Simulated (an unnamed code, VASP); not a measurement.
## Two plane-wave programs on Si2P

The input INCAR:

```
SYSTEM = Si2P
PREC = Accurate ; ENCUT = 500
EDIFF = 1E-7 ; ISMEAR = 0
SIGMA = 0.1 ; LREAL = .FALSE.
LASPH = .TRUE. ; NELM = 120
ALGO = Normal ; ISIF = 3
LWAVE = .FALSE. ; LCHARG = .FALSE.
GGA = PE ; IBRION = 2
NSW = 90 ; EDIFFG = -0.04
GGA_COMPAT = .FALSE. ; NELMIN = 4
```

The input KPOINTS:

```
Automatic mesh
0
G
  6 6 6
  0 0 0
```

File POSCAR:

```
Si2P
1.0
    4.6605509400      0.0000000000      0.0000000000
   -2.3302754700      4.0361555100      0.0000000000
    0.0000000000      0.0000000000      2.8512675800
Si P
2 1
Direct
    0.0000000000      0.0000000000      0.5000000000
    0.3333333300      0.6666666700      0.0000000000
    0.6666666700      0.3333333300      0.5000000000
```

Input for the unnamed code:

```yaml
crystal:
  lattice:
    - [4.66055094, 0.0, 0.0]
    - [-2.33027547, 4.03615551, 0.0]
    - [0.0, 0.0, 2.85126758]
  atoms:
    - { symbol: Si, position: [0.0, 0.0, 0.5] }
    - { symbol: Si, position: [0.33333333, 0.66666667, 0.0] }
    - { symbol: P, position: [0.66666667, 0.33333333, 0.5] }
basis:
  ecutwfc: 420
kpoints:
  mp_grid: { grid: [6, 6, 6] }
hamiltonian:
  xc: pbe
scf:
  occupations: { method: gaussian, width: 0.1 }
  lower_state_search: "off"
output:
  forces: true
  stress: true
  eigenvalues: true
relax:
  adjacent_minimum: "off"
  f_tol: 0.04
  max_steps: 70
  cell: { stress_tol: 0.4 }
```

Change from the starting cell: species swapped into the In2Bi type (P-6m2, No. 187).

Alike in both runs: task relaxation of cell and atoms; functional PBE; k mesh 6 × 6 × 6; occupations gaussian, width 0.1 eV; no spin polarisation.

```csv
,VASP,unnamed code
version,VASP 6.6.1,unnamed code
potentials or method,"VASP PAW PBE potentials, release 64 (Si, P)","scalar-relativistic, plane waves, PAW"
plane-wave cutoff (eV),500,420
valence electrons in the cell,13,13
```

The unnamed code gave:

- gap on the k mesh at the Fermi level, each at its own relaxed structure (eV): none
- relaxed volume (Å³/atom): 14.48
- relaxed length of the cell vector where the two differ most in proportion (Å): 4.261

Task: Estimate VASP's values.

Result: gap on the k mesh at the Fermi level, each at its own relaxed structure (eV): none; relaxed volume (Å³/atom): 14.50; relaxed length of the cell vector where the two differ most in proportion (Å): 4.266.

A gap of «none» marks a metal or a gap that the smearing closes.

The k mesh is coarse, so the values compare programs but aren't converged. Noted on VASP's run: the volume moved by over 15 %.

Time and hardware:

|  | unnamed code | VASP |
| --- | --- | --- |
| wall time | 18 s | not given |
| run on | 1 thread | 1 core |
| processor | AMD EPYC 7R43 (Zen 3) | Intel Xeon 8259CL |
| launch command | `dft run input.yaml --threads 1 --pin off --max-ram 2560MiB --backend cpu --events-out ev --progress --plain --runs-dir out` | `mpirun -np 1 vasp_std > vasp.out` |

Each run was timed once on a host shared with other jobs, which can slow it. The unnamed code's time covers its whole relaxation, of 6 steps. The unnamed code was a development build. These times show the scale of the cost.
